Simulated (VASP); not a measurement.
# HfSiO4 (R3m) in VASP: further runs, part 2 of 2

VASP 6.6.1.

## (5) Relaxation of cell and atoms, PBE

Input file INCAR:

```
SYSTEM = HfSiO4
PREC = Accurate ; ENCUT = 600
EDIFF = 1E-7 ; ISMEAR = 0
SIGMA = 0.1 ; LREAL = .False.
LASPH = .True. ; NELM = 100
ALGO = Normal ; ISIF = 3
LWAVE = .False. ; LCHARG = .False.
GGA = PE ; IBRION = 2
NSW = 90 ; EDIFFG = -0.04
```

Input file KPOINTS:

```
regular mesh
0
Gamma
  6 6 6
  0 0 0
```

Input file POSCAR:

```
HfSiO4
1.0
    2.7093490000      1.5642433800      3.4067802600
   -2.7093490000      1.5642433800      3.4067802600
    0.0000000000     -3.1284867500      3.4067802600
Hf Si O
1 1 4
Direct
    0.4489698100      0.4489698100      0.4489698100
    0.2438859900      0.2438859900      0.2438859900
    0.9538114200      0.2779390500      0.9538114200
    0.9538114200      0.9538114200      0.2779390500
    0.2779390500      0.9538114200      0.9538114200
    0.6386965600      0.6386965600      0.6386965600
```

The run is started by

```
> cat potpaw_PBE.64/Hf_pv/POTCAR potpaw_PBE.64/Si/POTCAR potpaw_PBE.64/O/POTCAR > POTCAR
> mpirun -np 1 vasp_std > vasp.out
```

Wall time 32 min (1 thread of Intel Xeon Platinum 8259CL at 2.50GHz (Skylake/Cascade Lake), shared host); peak memory 0.31 GiB.

It converged, with:

```
Free energy                           : -46.7107 eV
Relaxed volume                        : 16.87 Å³/atom
Relaxed cell                          : a = 5.327 Å, b = 5.327 Å, c = 5.327 Å, α = 57.71°, β = 57.71°, γ = 57.71°
Space group after relaxing (to 0.1 Å) : R3m (No. 160)
Energy gained by relaxing             : 2637.4 meV/atom
Ionic steps                           : 39
Pressure after relaxing               : 0.1 GPa
Largest force after relaxing          : 0.029 eV/Å
Band gap on the k mesh                : 3.06 eV (least direct gap 3.10 eV)
```

Forces in eV/Å, atoms in the order of the input:
```
Hf   0.000  0.000  0.028
Si   0.000  0.000 -0.029
O    0.001  0.000 -0.006
O    0.000  0.001 -0.006
O   -0.001  0.000 -0.006
O    0.000  0.000  0.019
```

Stress tensor (GPa, compression positive):
```
 0.14  0.00  0.00
 0.00  0.14  0.00
 0.00  0.00 -0.06
```

The path:
| step | energy change (eV) | largest force (eV/Å) | pressure (GPa) | volume (Å³) |
| --- | --- | --- | --- | --- |
| 1 | 0.0000 | 14.0635 | 8.63 | 86.63 |
| 2 | -2.2050 | 38.9569 | 30.31 | 96.52 |
| 3 | -5.3236 | 9.9004 | 5.73 | 92.21 |
| 4 | -7.3481 | 7.7519 | -8.87 | 103.98 |
| 5 | -7.3702 | 7.8301 | -8.71 | 104.54 |
| 6 | -10.8007 | 10.1753 | -12.26 | 103.98 |
| 7 | -10.8970 | 10.3575 | -14.50 | 103.88 |
| 8 | -12.4194 | 20.8885 | 12.14 | 88.40 |
| 9 | -14.2151 | 3.5900 | -6.52 | 93.56 |
| 10 | -14.2363 | 3.3351 | -5.74 | 93.17 |
| 11 | -14.2411 | 3.3465 | -5.11 | 92.88 |
| 12 | -14.6063 | 4.9434 | 15.75 | 87.95 |
| 13 | -14.9578 | 1.3021 | 5.47 | 89.86 |
| 14 | -15.2557 | 2.8816 | 0.76 | 92.93 |
| 15 | -15.3446 | 3.9690 | -2.69 | 95.73 |
| 16 | -15.4939 | 2.9663 | -2.34 | 96.64 |
| 17 | -15.6791 | 0.9420 | -1.05 | 98.53 |
| 18 | -15.6972 | 0.9939 | -0.18 | 99.45 |
| 19 | -15.7349 | 0.8294 | 0.00 | 100.03 |
| 20 | -15.7617 | 0.5832 | 0.44 | 101.20 |
| 21 | -15.7621 | 0.6085 | 0.39 | 101.07 |
| 22 | -15.7774 | 0.5633 | -0.02 | 101.36 |
| 23 | -15.7969 | 0.5784 | -1.28 | 102.23 |
| 24 | -15.8084 | 0.4062 | -0.79 | 102.11 |
| 25 | -15.8169 | 0.2701 | 0.08 | 101.89 |
| 26 | -15.8170 | 0.2723 | 0.14 | 101.88 |
| 27 | -15.8184 | 0.0935 | -0.07 | 101.93 |
| 28 | -15.8191 | 0.3207 | -0.37 | 102.01 |
| 29 | -15.8198 | 0.2950 | -0.36 | 102.00 |
| 30 | -15.8215 | 0.2176 | -0.32 | 101.97 |
| 31 | -15.8232 | 0.0612 | -0.25 | 101.92 |
| 32 | -15.8232 | 0.0587 | -0.23 | 101.91 |
| 33 | -15.8234 | 0.0541 | -0.20 | 101.85 |
| 34 | -15.8237 | 0.1303 | -0.10 | 101.67 |
| 35 | -15.8239 | 0.0949 | -0.10 | 101.61 |
| 36 | -15.8241 | 0.0634 | -0.11 | 101.45 |
| 37 | -15.8241 | 0.0745 | -0.11 | 101.43 |
| 38 | -15.8242 | 0.0540 | -0.03 | 101.35 |
| 39 | -15.8242 | 0.0294 | 0.08 | 101.24 |

Final structure:
```yaml
crystal:
  lattice:
    - [2.57053, 1.48409, 4.42296]
    - [-2.57053, 1.48409, 4.42296]
    - [0.00000, -2.96819, 4.42296]
  atoms:
    - { symbol: Hf, position: [0.46127, 0.46127, 0.46127] }
    - { symbol: Si, position: [0.11429, 0.11429, 0.11429] }
    - { symbol: O, position: [0.94196, 0.46535, 0.94196] }
    - { symbol: O, position: [0.94196, 0.94196, 0.46535] }
    - { symbol: O, position: [0.46535, 0.94196, 0.94196] }
    - { symbol: O, position: [0.59228, 0.59228, 0.59228] }
```

Levels at points of the mesh, in eV from the valence-band top:
```
           k point  band 15  band 16  band 17  band 18  band 19  band 20  band 21  band 22  band 23
(0.00, 0.00, 0.00)    -0.66    -0.58    -0.39    -0.39    -0.04     3.06     4.31     4.31     5.96
(0.50, 0.00, 0.00)    -1.50    -0.80    -0.51    -0.18     0.00     4.39     5.38     6.02     6.16
(0.50, 0.50, 0.00)    -0.98    -0.55    -0.50    -0.42    -0.14     4.68     5.55     5.71     6.24
(0.50, 0.50, 0.50)    -0.48    -0.48    -0.34    -0.34    -0.04     4.29     4.29     4.33     5.60
```

Caveat: the volume moved by over 15 % at a fixed basis, so the end points are rough; spin-orbit coupling is left out, which moves the levels of the heavy elements.

## (6) Relaxation of cell and atoms, PBE

This run uses another cell than the first one, of 20.47 Å³/atom.

Input file INCAR:

```
SYSTEM = HfSiO4
  ALGO = Normal
  EDIFF = 1E-6
  EDIFFG = -0.01
  ENCUT = 600
  GGA = PE
  IBRION = 2
  ISIF = 3
  ISMEAR = 0
  LASPH = .True.
  LCHARG = .False.
  LREAL = .False.
  LWAVE = .False.
  NELM = 80
  NSW = 100
  PREC = Accurate
  SIGMA = 0.02
```

Input file KPOINTS:

```
k-points
0
Gamma
  6 6 6
  0 0 0
```

Input file POSCAR:

```
HfSiO4
1.0
    2.5731026597      1.4855815132      5.3546375808
   -2.5731026597      1.4855815132      5.3546375808
    0.0000000000     -2.9711630265      5.3546375808
Hf Si O
1 1 4
Direct
    0.5308743824      0.5308743824      0.5308743824
    0.8842702646      0.8842702646      0.8842702646
    0.0560978708      0.5332687731      0.0560978708
    0.5332687731      0.0560978708      0.0560978708
    0.0560978708      0.0560978708      0.5332687731
    0.4222765882      0.4222765882      0.4222765882
```

Potentials or basis: VASP PAW PBE potentials, release 64 (Hf_pv, Si, O).

The run is started by

```
> cat potpaw_PBE.64/Hf_pv/POTCAR potpaw_PBE.64/Si/POTCAR potpaw_PBE.64/O/POTCAR > POTCAR
> mpirun -np 1 vasp_std > vasp.out
```

It took 43 min on 1 thread of Intel Xeon Platinum 8259CL at 2.50GHz (Skylake/Cascade Lake), shared host; peak memory 0.42 GiB.

It converged, with:

```yaml
Free_energy: -47.0126 eV
Relaxed_volume: 20.15 Å³/atom
Relaxed_cell: a = 6.068 Å, b = 6.068 Å, c = 6.068 Å, α = 50.06°, β = 50.06°, γ = 50.06°
Space_group_after_relaxing_to_0.1_Å: R3m (No. 160)
Energy_gained_by_relaxing: 0.3 meV/atom
Ionic_steps: 48
Pressure_after_relaxing: 0.0 GPa
Largest_force_after_relaxing: 0.010 eV/Å
Band_gap_on_the_k_mesh: 3.36 eV
```

Forces on the atoms (eV/Å):
```
Hf   0.000  0.000 -0.004
Si   0.000  0.000 -0.010
O    0.000  0.000  0.006
O    0.000  0.000  0.006
O    0.000  0.001  0.006
O    0.000  0.000 -0.004
```

Step by step:
```csv
step,energy change (eV),largest force (eV/Å),pressure (GPa),volume (Å³)
1,0.0000,0.1181,-0.18,122.81
3,-0.0005,0.0973,-0.14,122.68
5,-0.0010,0.0399,-0.18,122.36
7,-0.0011,0.0136,-0.01,122.15
9,-0.0011,0.0207,-0.09,122.26
11,-0.0012,0.0038,-0.02,122.12
13,-0.0012,0.0831,-0.04,121.77
15,-0.0012,0.0816,-0.04,121.75
17,-0.0013,0.0773,-0.03,121.69
19,-0.0014,0.0580,0.00,121.41
21,-0.0015,0.0302,0.05,120.94
23,-0.0015,0.0303,0.03,120.97
25,-0.0015,0.0252,-0.02,121.05
27,-0.0015,0.0198,-0.01,121.02
29,-0.0015,0.0171,-0.02,121.02
31,-0.0015,0.0334,-0.03,121.01
33,-0.0015,0.0240,-0.04,120.99
35,-0.0016,0.0308,0.04,120.89
37,-0.0016,0.0178,0.03,120.93
39,-0.0016,0.0110,0.00,120.92
41,-0.0016,0.0250,0.00,120.91
43,-0.0016,0.0108,0.00,120.91
45,-0.0016,0.0128,0.00,120.90
47,-0.0016,0.0113,0.00,120.90
48,-0.0016,0.0097,0.00,120.91
```

Final structure:
```yaml
crystal:
  lattice:
    - [2.56744, 1.48231, 5.29486]
    - [-2.56744, 1.48231, 5.29486]
    - [0.00000, -2.96462, 5.29486]
  atoms:
    - { symbol: Hf, position: [0.53110, 0.53110, 0.53110] }
    - { symbol: Si, position: [0.88452, 0.88452, 0.88452] }
    - { symbol: O, position: [0.05675, 0.53242, 0.05675] }
    - { symbol: O, position: [0.53242, 0.05675, 0.05675] }
    - { symbol: O, position: [0.05675, 0.05675, 0.53242] }
    - { symbol: O, position: [0.42136, 0.42136, 0.42136] }
```

Levels at points of the mesh, in eV from the valence-band top:
```
           k point  band 17  band 18  band 19  band 20  band 21  band 22
(0.00, 0.00, 0.00)    -0.36    -0.36     0.00     3.36     4.36     4.36
(0.50, 0.00, 0.00)    -0.47    -0.33    -0.14     4.53     5.53     6.18
(0.50, 0.50, 0.00)    -0.47    -0.27    -0.26     4.66     5.83     5.96
(0.50, 0.50, 0.50)    -0.34    -0.34     0.00     4.01     4.36     4.36
```

Caveat: spin-orbit coupling is left out, which moves the levels of the heavy elements.

## (7) The runs side by side

| task | cell | cutoff (eV) | smearing | gap on the mesh (eV) | pressure (GPa) | relaxed volume (Å³/atom) | largest force (eV/Å) |
| --- | --- | --- | --- | --- | --- | --- | --- |
| single point | a = 4.625 Å, angles 71.7°, 6 atoms, atomic positions A | 520 | gaussian 0.1 eV | none | 8.7 | - | 14.06 |
| single point | a = 6.124 Å, angles 49.7°, 6 atoms, atomic positions B | 520 | gaussian 0.1 eV | 3.36 | -0.1 | - | 0.12 |
| single point | a = 6.196 Å, angles 49.1°, 6 atoms, atomic positions C | 520 | gaussian 0.02 eV | 3.37 | -0.1 | - | 0.13 |
| relaxation of cell and atoms | relaxed from a = 4.625 Å, angles 71.7°, 6 atoms, atomic positions A | 600 | gaussian 0.1 eV | 3.06 | 0.1 | 16.87 | 0.03 |
| relaxation of cell and atoms | relaxed from a = 6.124 Å, angles 49.7°, 6 atoms, atomic positions B | 600 | gaussian 0.02 eV | 3.36 | 0.0 | 20.15 | 0.01 |

Alike in all rows: level PBE; potentials or basis VASP PAW PBE potentials, release 64 (Hf_pv, Si, O); no spin polarisation; k mesh 6 × 6 × 6.

Caveats: spin-orbit coupling is left out, which moves the levels of the heavy elements; the stress differs along the axes, from 2 to 22 GPa (at least some runs); forces of over 1 eV/Å act on the atoms, so gaps and moduli don't describe the material at rest (at least some runs); the volume moved by over 15 % at a fixed basis, so the end points are rough (at least some runs).

Total energies depend on the potentials used, so only differences within one code and one set of settings carry meaning.
